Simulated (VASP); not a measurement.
Write the native input for VASP 6.6.1 that does the following.

* Task: single point
* Functional: LDA
* Potentials or basis: VASP PAW LDA potentials, release 64 (W_sv)
* Cutoff: 520 eV
* k mesh: 22 × 22 × 22
* Occupations: gaussian, width 0.15 eV
* Spin: no spin polarisation
* Dipole correction: no
* Further INCAR settings: ALGO = Fast; EDIFF = 1e-06; NBANDS = 13

The structure of W lies in POSCAR:

```
W
1.0
    0.0000000000      2.1829095384      1.7766700733
    2.1829095384      0.0000000000      1.7766700733
    2.1829095384      2.1829095384      0.0000000000
W
1
Direct
    0.0000000000      0.0000000000      0.0000000000
```

The input as run:

INCAR

```
PREC = Accurate
ENCUT = 520
EDIFF = 1E-6
ISMEAR = 0
SIGMA = 0.15
LREAL = F
LASPH = T
NELM = 100
ALGO = Fast
ISIF = 2
LWAVE = F
LCHARG = T
LELF = T
LVHAR = T
NBANDS = 13
```

KPOINTS

```
regular mesh
0
Gamma
  22 22 22
```

Potentials or basis: VASP PAW LDA potentials, release 64 (W_sv).

The run is started by

```bash
$ cat potpaw_LDA.64/W_sv/POTCAR > POTCAR
$ mpirun -np 1 vasp_std > vasp.out
```

Results of the run:

```yaml
Pressure: -22.3 GPa
Band_gap_on_the_k_mesh: zero (bands 7 and 8 overlap by 5.19 eV)
```

Caveat: the stress differs along the axes, from -40 to -13 GPa; spin-orbit coupling is left out, which moves the levels of the heavy elements.

It took 110 s on 1 thread of Intel(R) Xeon(R) Platinum 8488C (Sapphire Rapids) (shared host), peak memory 0.27 GiB.
